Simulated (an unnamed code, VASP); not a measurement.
**ZrSc3F2 in VASP and in the unnamed code**

```xyz
6
Lattice="4.5041 0.0000 0.0000 0.0000 4.5041 0.0000 0.0000 0.0000 5.5934" Properties=species:S:1:pos:R:3 pbc="T T T"
Zr    0.0000    0.0000    0.1996
Sc    2.2520    2.2520    0.8253
Sc    0.0000    0.0000    3.0990
Sc    2.2520    2.2520    3.9609
F     2.2520    0.0000    3.0900
F     0.0000    2.2520    3.0900
```

Alike in both runs: task relaxation of cell and atoms; functional PBE; k mesh 4 × 4 × 4; occupations gaussian, width 0.1 eV; no spin polarisation.

|  | VASP | unnamed code |
| --- | --- | --- |
| version | VASP 6.6.1 | unnamed code |
| potentials or method | VASP PAW PBE potentials, release 64 (Zr_sv, Sc_sv, F_h) | scalar-relativistic, plane waves, PAW |
| plane-wave cutoff (eV) | 1350 | 420 |
| valence electrons in the cell | 59 | 59 |

```tsv
	VASP	unnamed code	unnamed code less VASP
gap on the k mesh at the Fermi level, each at its own relaxed structure (eV)	none	none	-
relaxed volume (Å³/atom)	18.16	18.20	+0.041
relaxed length of the cell vector where the two differ most in proportion (Å)	7.909	8.118	+0.2085
```

A gap of «none» marks a metal or a gap that the smearing closes.

How long it took:

- unnamed code: 156 s of wall time on 1 thread of an Arm Neoverse V2, started by `dft run input.yaml --threads 1 --pin off --max-ram 2560MiB --backend cpu --events-out ev --progress --plain --runs-dir out`.

Each run was timed once on a host shared with other jobs, which can slow it. The unnamed code's time covers its whole relaxation, of 21 steps. The unnamed code was a development build. These times show the scale of the cost.
